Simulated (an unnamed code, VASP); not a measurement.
## GaH in VASP and in the unnamed code

```
Ga H
1.0
     2.79123    0.00000    0.00000
    -1.39561    2.41728    0.00000
     0.00000    0.00000    3.50361
Ga H
1 1
Direct
  0.00000 0.00000 0.50000
  0.00000 0.00000 0.00000
```

Alike in both runs: functional PBE; k mesh 6 × 6 × 6; occupations gaussian, width 0.1 eV; no spin polarisation.

The unnamed code relaxed the structure, and its values are those at the end. VASP's run is a single point on that final structure, the one shown.

|  | VASP | unnamed code |
| --- | --- | --- |
| version | VASP 6.6.1 | unnamed code |
| potentials or method | VASP PAW PBE potentials, release 64 (Ga_d, H) | scalar-relativistic, plane waves, PAW |
| plane-wave cutoff (eV) | 500 | 420 |
| valence electrons in the cell | 14 | 14 |

```csv
,VASP,unnamed code,unnamed code less VASP
gap on the k mesh at the Fermi level (eV),none,none,-
pressure (GPa),0.0,0.0,+0.04
```

A gap of «none» marks a metal or a gap that the smearing closes. With one functional, cell and mesh, what is left measures potentials, basis and numerics.

The k mesh is coarse, so the values compare programs but aren't converged.

Cost of the runs:

- unnamed code: 3.7 s of wall time on 1 thread of an Arm Neoverse V1, started by `dft run input.yaml --threads 1 --pin off --max-ram 2560MiB --backend cpu --events-out ev --progress --plain --runs-dir out`.

Each time is that of a single run on a host shared with other jobs, which can slow it. The unnamed code's time covers its whole relaxation, of 5 steps. The unnamed code was a development build.
